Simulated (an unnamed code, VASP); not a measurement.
Si: VASP beside the unnamed code

INCAR

```
ALGO = Normal
DIPOL = 0.5 0.5 0.328
EDIFF = 1E-6
ENCUT = 520
GGA = CA
IDIPOL = 3
ISIF = 2
ISMEAR = 0
ISPIN = 2
LASPH = True
LCHARG = True
LDIPOL = True
LELF = True
LORBIT = 11
LREAL = False
LVACPOTAV = True
LVHAR = True
LWAVE = False
MAGMOM = 0 0 0 0 2
NBANDS = 22
NELM = 150
PREC = Accurate
SIGMA = 0.05
```

Contents of KPOINTS:

```
k-points
0
Gamma
  7 7 1
```

POSCAR

```
Si
1.0
    3.8195065206      0.0000000000      0.0000000000
    0.0000000000      3.8195065206      0.0000000000
    0.0000000000      0.0000000000     21.0645252450
Si
5
Direct
    0.0000000000      0.5000000000      0.1898927203
    0.0000000000      0.0000000000      0.2540004780
    0.5000000000      0.0000000000      0.3202822601
    0.5000000000      0.5000000000      0.3828486591
    0.5000000000      0.5000000000      0.4953600959
```

Input for the unnamed code:

```yaml
crystal:
  lattice:
    - [3.8195065206, 0.0, 0.0]
    - [0.0, 3.8195065206, 0.0]
    - [0.0, 0.0, 21.064525245]
  atoms:
    - { symbol: Si, position: [0.0, 0.5, 0.1898927203] }
    - { symbol: Si, position: [0.0, 0.0, 0.254000478] }
    - { symbol: Si, position: [0.5, 0.0, 0.3202822601] }
    - { symbol: Si, position: [0.5, 0.5, 0.3828486591] }
    - { symbol: Si, position: [0.5, 0.5, 0.4953600959], spin: 2.0 }
basis:
  ecutwfc: 420
kpoints:
  mp_grid: { grid: [7, 7, 1] }
hamiltonian:
  xc: lda
  pseudopotentials: { kind: paw, paw: { folder: soft_1 } }
scf:
  occupations: { method: gaussian, width: 0.05 }
output:
  forces: true
  eigenvalues: true
  populations: true
magnetization:
  spin_polarized: true
efield:
  axis: 3
  dipole_correction: true
  ramp_width: 0.04
```

Alike in both runs: task single point; functional LDA; k mesh 7 × 7 × 1; occupations gaussian, width 0.05 eV; collinear spin.

|  | VASP | unnamed code |
| --- | --- | --- |
| version | VASP 6.6.1 | unnamed code |
| potentials or method | VASP PAW LDA potentials, release 64 (Si) | scalar-relativistic, plane waves, PAW |
| plane-wave cutoff (eV) | 520 | 420 |
| valence electrons in the cell | 20 | 20 |

```csv
,VASP,unnamed code,unnamed code less VASP
gap on the k mesh at the Fermi level (eV),none,none,-
rms of the force components (eV/Å),0.257,0.257,0.0000
net moment per atom (μB),0.00,0.00,0.000
"work function, face that differs most (eV)",5.71,5.71,-0.007
```

The unnamed code warns that its potentials were made for another functional, while VASP's fit it. LDA's correlation is that of Perdew and Zunger in VASP and of Perdew and Wang (1992) in the unnamed code. Atom by atom the forces differ by 0.001 eV/Å (rms over components). A gap of «none» marks a metal or a gap that the smearing closes. The unnamed code's warnings: seeded moment not kept.

How long it took:

- unnamed code: 28 s of wall time on 1 thread of an Arm Neoverse V1, started by `dft run input.yaml --threads 1 --pin off --max-ram 3072MiB --backend cpu --events-out ev --progress --plain --runs-dir out`.

Each time is that of a single run on a host shared with other jobs, which can slow it. A time includes anything else that the run computed. The unnamed code was a development build. These times show the scale of the cost.
